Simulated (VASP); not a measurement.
# TaS2 in VASP: single point with HSE06

Aim: the single point of TaS2 with HSE06.

Everything below comes from runs of VASP 6.6.1. Logs are shortened: lines on timing, memory, paths and dates and some standing lists are left out, and cuts for length are marked.

## (1) The cell of the first run

The cell holds a slab with vacuum, 3 atoms: a = 3.257 Å, b = 3.257 Å, c = 24.680 Å, α = 90.00°, β = 90.00°, γ = 120.00°.

## (2) Single point, HSE06

Contents of POSCAR:

```
TaS2
1.0
    3.2573324181      0.0000000000      0.0000000000
   -1.6286662090      2.8209326226      0.0000000000
    0.0000000000      0.0000000000     24.6800000000
S Ta
2 1
Direct
    0.0000000000      0.0000000000      0.5588591677
    0.0000000000      0.0000000000      0.6858213099
    0.3333333333      0.6666666667      0.6219978652
```

Contents of INCAR.step1:

```
PREC     = Accurate       # precision mode
ENCUT    = 400            # plane-wave cutoff, eV
EDIFF    = 1E-5           # SCF threshold, eV
ISMEAR   = 0              # smearing method
SIGMA    = 0.04           # smearing width, eV
LREAL    = F              # projectors in reciprocal space
LASPH    = T              # aspherical terms in the spheres
NELM     = 120            # most SCF steps
ALGO     = Normal         # electronic algorithm
ISIF     = 2              # what is computed and relaxed
LWAVE    = T              # write WAVECAR
LCHARG   = F              # write CHGCAR
LDIPOL   = T            
IDIPOL   = 3            
DIPOL    = 0.5 0.5 0.622
GGA      = PE             # functional
NBANDS   = 18             # bands
GGA_COMPAT= F            
NELMDL   = -8
```

Contents of INCAR.step2:

```
PREC     = Accurate       # precision mode
ENCUT    = 400            # plane-wave cutoff, eV
EDIFF    = 1E-6           # SCF threshold, eV
ISMEAR   = 0              # smearing method
SIGMA    = 0.04           # smearing width, eV
LREAL    = F              # projectors in reciprocal space
LASPH    = T              # aspherical terms in the spheres
NELM     = 120            # most SCF steps
ALGO     = Normal         # electronic algorithm
ISIF     = 2              # what is computed and relaxed
LWAVE    = F              # write WAVECAR
LCHARG   = F              # write CHGCAR
LDIPOL   = T            
IDIPOL   = 3            
DIPOL    = 0.5 0.5 0.622
GGA      = PE             # functional
LHFCALC  = T              # exact exchange
HFSCREEN = 0.2079         # screening, 1/A
PRECFOCK = Normal       
ISTART   = 1            
NBANDS   = 18             # bands
GGA_COMPAT= F
```

Contents of KPOINTS:

```
regular mesh
0
Gamma
  6 6 1
```

Potentials or basis: VASP PAW PBE potentials, release 64 (S, Ta_pv).

The run is started by

```bash
> cat potpaw_PBE.64/S/POTCAR potpaw_PBE.64/Ta_pv/POTCAR > POTCAR
> cp INCAR.step1 INCAR
> mpirun -np 1 vasp_std > vasp.out
> cp INCAR.step2 INCAR
> mpirun -np 1 vasp_std > vasp.out
```

OUTCAR:

```text
PREC = Accurate
   ENCUT = 400
   EDIFF = 1E-6
   ISMEAR = 0
   LREAL = F
   LASPH = T
   NELM = 120
   ISIF = 2
   GGA = PE
   LHFCALC = T
   HFSCREEN = 0.2079
   PRECFOCK = Normal
   ISTART = 1

 ion  position               nearest neighbor table
   1  0.000  0.000  0.559-   3 2.44   3 2.44   3 2.44
   2  0.000  0.000  0.686-   3 2.45   3 2.45   3 2.45
   3  0.333  0.667  0.622-   1 2.44   1 2.44   1 2.44   2 2.45   2 2.45   2 2.45

  LATTYP: Found a hexagonal cell.
 ALAT       =     3.2573324181
 C/A-ratio  =     7.5767520266

  Lattice vectors:

 A1 = (   3.2573324181,   0.0000000000,   0.0000000000)
 A2 = (  -1.6286662090,   2.8209326226,   0.0000000000)
 A3 = (   0.0000000000,   0.0000000000,  24.6800000000)

Analysis of symmetry for initial positions (statically):
=====================================================================
 Subroutine PRICEL returns:
 Original cell was already a primitive cell.

 Routine SETGRP: Setting up the symmetry group for a
 hexagonal supercell.

 Subroutine GETGRP returns: Found  6 space group operations
 (whereof  6 operations were pure point group operations)
 out of a pool of 24 trial point group operations.

The static configuration has the point symmetry C_3v.

Analysis of symmetry for dynamics (positions and initial velocities):
=====================================================================
 Subroutine PRICEL returns:
 Original cell was already a primitive cell.

 Routine SETGRP: Setting up the symmetry group for a
 hexagonal supercell.

 Subroutine GETGRP returns: Found  6 space group operations
 (whereof  6 operations were pure point group operations)
 out of a pool of 24 trial point group operations.

The dynamic configuration has the point symmetry C_3v.

 Subroutine INISYM returns: Found  6 space group operations
 (whereof  6 operations are pure point group operations),
 and found     1 'primitive' translations

----------------------------------------------------------------------------------------

                                     Primitive cell

  volume of cell :     226.7775

  direct lattice vectors                    reciprocal lattice vectors
     3.257332418  0.000000000  0.000000000     0.306999677  0.177246346  0.000000000
    -1.628666209  2.820932623  0.000000000     0.000000000  0.354492692  0.000000000
     0.000000000  0.000000000 24.680000000     0.000000000  0.000000000  0.040518639

  length of vectors
     3.257332418  3.257332418 24.680000000     0.354492692  0.354492692  0.040518639

  position of ions in fractional coordinates (direct lattice)
     0.000000000  0.000000000  0.558859168
     0.000000000  0.000000000  0.685821310
     0.333333333  0.666666667  0.621997865

  ion indices of the primitive-cell ions
   primitive index   ion index
                 1           1
                 2           2
                 3           3

----------------------------------------------------------------------------------------

 KPOINTS: regular mesh

Automatic generation of k-mesh.
 Grid dimensions read from file:
 generate k-points for:    6    6    1

 Generating k-lattice:

  Cartesian coordinates                     Fractional coordinates (reciprocal lattice)
     0.051166613  0.029541058  0.000000000     0.166666667  0.000000000  0.000000000
     0.000000000  0.059082115  0.000000000     0.000000000  0.166666667  0.000000000
     0.000000000  0.000000000  0.040518639     0.000000000  0.000000000  1.000000000

  Length of vectors
     0.059082115  0.059082115  0.040518639

  Shift w.r.t. Gamma in fractional coordinates (k-lattice)
     0.000000000  0.000000000  0.000000000

 Subroutine IBZKPT returns following result:
 ===========================================

 Found      7 irreducible k-points:

 Following reciprocal coordinates:
            Coordinates               Weight
  0.000000  0.000000  0.000000      1.000000
  0.166667  0.000000  0.000000      6.000000
  0.333333  0.000000  0.000000      6.000000
  0.500000  0.000000  0.000000      3.000000
  0.166667  0.166667  0.000000      6.000000
  0.333333  0.166667  0.000000     12.000000
  0.333333  0.333333  0.000000      2.000000
   k-points           NKPTS =      7   k-points in BZ     NKDIM =     36   number of bands    NBANDS=     18
   number of dos      NEDOS =    301   number of ions     NIONS =      3
   total plane-waves  NPLWV =  93312
   dimension x,y,z NGX =    24 NGY =   24 NGZ =  162
   dimension x,y,z NGXF=    48 NGYF=   48 NGZF=  324
   ions per type =               2   1
   NGX,Y,Z   is equivalent  to a cutoff of  12.25, 12.25, 10.91 a.u.
   NGXF,Y,Z  is equivalent  to a cutoff of  24.50, 24.50, 21.82 a.u.
 SYSTEM =  unknown system
   PREC   = accura    normal or accurate (medium, high low for compatibility)
   ISTART =      1    job   : 0-new  1-cont  2-samecut
   ICHARG =      0    charge: 1-file 2-atom 10-const
   ISPIN  =      1    spin polarized calculation?
   LNONCOLLINEAR =      F non collinear calculations
   LSORBIT =      F    spin-orbit coupling
   LASPH  =      T    aspherical Exc in radial PAW
   ENCUT  =  400.0 eV  29.40 Ry    5.42 a.u.   5.31  5.31 40.25*2*pi/ulx,y,z
   NELM   =    120;   NELMIN=  2; NELMDL=  0     # of ELM steps
   EDIFF  = 0.1E-05   stopping-criterion for ELM
   LREAL  =      F    real-space projection
   EDIFFG = 0.1E-04   stopping-criterion for IOM
   NSW    =      0    number of steps for IOM
   IBRION =     -1    ionic relax: 0-MD 1-quasi-New 2-CG
   NFREE  =      0    steps in history (QN), initial steepest desc. (CG)
   ISIF   =      2    stress and relaxation
   ISYM   =      3    0-nonsym 1-usesym 2-fastsym
   POTIM  = 0.5000    time-step for ionic-motion
   TEBEG  =    0.0;   TEEND  =   0.0 temperature during run
   PSTRESS=    0.0 pullay stress
   NELECT =      23.0000    total number of electrons
   NUPDOWN=      -1.0000    fix difference up-down
   EMIN   =  10.00;   EMAX   =-10.00  energy-range for DOS
   EFERMI =   0.00;   METHOD = LEGACY
   ISMEAR =     0;   SIGMA  =   0.04  broadening in eV -4-tet -1-fermi 0-gaus
   EFERMI_NEDOS =   21; number of points for ismear=-14 and -15
   IALGO  =     38    algorithm
   IMIX   =      1    mixing-type and parameters
     AMIX     =   0.40;   BMIX     =  1.00
     AMIX_MAG =   1.60;   BMIX_MAG =  1.00
  volume/ion in A,a.u.               =      75.59       510.12
  Fermi-wavevector in a.u.,A,eV,Ry     =   0.763456  1.442723  7.930365  0.582865
  Thomas-Fermi vector in A             =   1.863142
   LORBIT       =      0    0 simple, 1 ext, 2 COOP (PROOUT), +10 PAW based schemes
   GGA     = PE    functional components
   LHFCALC =     T    Hartree Fock is set to
   PRECFOCK=normal    Normal, Fast or Accurate (Low or Medium for compatibility)
   ENCUT4O =  -1.0   cutoff for four orbital integrals eV
   NKREDX  =     1    reduce k-point grid by
   NKREDY  =     1    reduce k-point grid by
   NKREDZ  =     1    reduce k-point grid by
   AEXX    =    0.2500 exact exchange contribution
   HFSCREEN=    0.2079 screening length (either q_TF or 0.3 A-1)
   HFSCREENC=   0.2079 screening length for correlation (either q_TF or 0.3 A-1)
   ENCUTFOCK=  -1.0 apply spherical cutoff to Coloumb kernel
   IVDW    =     0    specifies the selected vdW correction
   LEPSILON=     F    determine dielectric tensor
   LRPA    =     F    only Hartree local field effects (RPA)
 non-spin polarized calculation
 Gauss-broadening in eV      SIGMA  =   0.04
  energy-cutoff  :      400.00
  volume of cell :      226.78
 maximum number of plane-waves:      4156
 NGX is ok and might be reduce to    24
  NGX = 16; NGY = 16; NGZ =126

 number of electron      23.0000001 magnetization

 dipolmoment           0.000000      0.000000      0.001980 electrons x Angstroem

 Free energy of the ion-electron system (eV)
  ---------------------------------------------------
  ext. energy  EPLUGINS =         0.00000000
  ---------------------------------------------------
  free energy    TOTEN  =       -27.32111870 eV

  energy without entropy =      -27.31512657  energy(sigma->0) =      -27.31812263

 E-fermi :  -3.2783     XC(G=0):  -2.4940

 val. band max:       -3.4102401888   @ k =   0.1667   0.1667   0.0000
 cond. band min:      -3.2592678365   @ k =   0.3333   0.1667   0.0000
 fundamental gap:      0.1509723524
 Fermi energy:        -3.2783452182

 k-point     1 :       0.0000    0.0000    0.0000
  band No.  band energies     occupation
      1     -40.3456      2.00000
      2     -40.1488      2.00000
      3     -40.1488      2.00000
      4     -19.4431      2.00000
      5     -17.6609      2.00000
      6     -10.1062      2.00000
[... 10 lines left out ...]
     17       2.1692      0.00000
     18       2.5586      0.00000

 k-point     2 :       0.1667    0.0000    0.0000
  band No.  band energies     occupation
      1     -40.3242      2.00000
      2     -40.2653      2.00000
      3     -40.1749      2.00000
      4     -18.9863      2.00000
      5     -17.5238      2.00000
      6      -9.5805      2.00000
[... 10 lines left out ...]
     17       3.0203      0.00000
     18       3.0946      0.00000

 k-point     3 :       0.3333    0.0000    0.0000
  band No.  band energies     occupation
      1     -40.4917      2.00000
      2     -40.2806      2.00000
      3     -40.2267      2.00000
      4     -17.9421      2.00000
      5     -17.2149      2.00000
      6      -9.4994      2.00000
[... 10 lines left out ...]
     17       4.1123      0.00000
     18       4.4359      0.00000

 k-point     4 :       0.5000    0.0000    0.0000
  band No.  band energies     occupation
      1     -40.6018      2.00000
      2     -40.2585      2.00000
      3     -40.2523      2.00000
      4     -17.3104      2.00000
      5     -17.0356      2.00000
      6     -10.2678      2.00000
[... 10 lines left out ...]
     17       2.8981      0.00000
     18       5.2970      0.00000

 k-point     5 :       0.1667    0.1667    0.0000
  band No.  band energies     occupation
      1     -40.4144      2.00000
      2     -40.2916      2.00000
      3     -40.2362      2.00000
      4     -18.2267      2.00000
      5     -17.2935      2.00000
      6      -8.9763      2.00000
[... 10 lines left out ...]
     17       4.0062      0.00000
     18       4.0880      0.00000

 k-point     6 :       0.3333    0.1667    0.0000
  band No.  band energies     occupation
      1     -40.5454      2.00000
      2     -40.3123      2.00000
      3     -40.2586      2.00000
      4     -17.3282      2.00000
      5     -17.0172      2.00000
      6      -9.6881      2.00000
[... 10 lines left out ...]
     17       4.0912      0.00000
     18       5.5987      0.00000

 k-point     7 :       0.3333    0.3333    0.0000
  band No.  band energies     occupation
      1     -40.4898      2.00000
      2     -40.4393      2.00000
      3     -40.2477      2.00000
      4     -17.0061      2.00000
      5     -16.8868      2.00000
      6      -9.4156      2.00000
[... 10 lines left out ...]
     17       4.5770      0.00000
     18       4.7809      0.00000

------------------------ aborting loop because EDIFF is reached ----------------------------------------

 vacuum level on the upper side and lower side of the slab       (xc-potential included)         0.020        -0.018

  FORCE on cell =-STRESS in cart. coord.  units (eV):
  Direction    XX          YY          ZZ          XY          YZ          ZX
  --------------------------------------------------------------------------------------
  -------------------------------------------------------------------------------------
  Total        1.8060187      1.8060187      0.0860650      0.0000000     -0.0000000     -0.0000000
  in kB       12.7594768     12.7594768      0.6080474      0.0000000     -0.0000000     -0.0000000
  external PRESSURE =       8.7090003 kB  Pullay stress =       0.0000000 kB

 VOLUME and BASIS-vectors are now :
 -----------------------------------------------------------------------------
  energy-cutoff  :      400.00
  volume of cell :      226.78
      direct lattice vectors                 reciprocal lattice vectors
     3.257332418  0.000000000  0.000000000     0.306999677  0.177246346  0.000000000
    -1.628666209  2.820932623  0.000000000     0.000000000  0.354492692  0.000000000
     0.000000000  0.000000000 24.680000000     0.000000000  0.000000000  0.040518639

 POSITION                                       TOTAL-FORCE (eV/Angst)
 -----------------------------------------------------------------------------------
      0.00000      0.00000     13.79264         0.000000      0.000000     -0.158902
      0.00000      0.00000     16.92607         0.000000      0.000000     -0.077086
     -0.00000      1.88062     15.35091        -0.000000      0.000000      0.235988
 -----------------------------------------------------------------------------------
    total drift:                               -0.000000     -0.000000     -0.000385

  FREE ENERGIE OF THE ION-ELECTRON SYSTEM (eV)
  ---------------------------------------------------
  free  energy   TOTEN  =       -27.3211186988 eV

  energy  without entropy=      -27.3151265650  energy(sigma->0) =      -27.31812263

 vacuum level on the upper side and lower side of the slab         2.702         2.663
```

It took 18 min on 1 thread of Oxide Virtual Turin-like, shared host; peak memory 0.36 GiB.

Results:

```
Free energy            : -27.3211 eV
Largest force          : 0.236 eV/Å
Band gap on the k mesh : zero (an odd number of electrons rules out a gap without spin polarisation)
```

Forces on the atoms (eV/Å):
```
S    0.000  0.000 -0.159
S    0.000  0.000 -0.077
Ta   0.000  0.000  0.236
```

Caveat: the k points lie up to 0.37 Å⁻¹ apart, too coarse for converged energies and pressures of a metal; the PAW data sets were made with another functional, which shifts forces and pressure a little; spin-orbit coupling is left out, which moves the levels of the heavy elements; an odd number of electrons without spin polarisation forces a metal; a magnetic or distorted state may lie lower.

The gap in the log of VASP goes by the Fermi energy; the results here count the filled bands.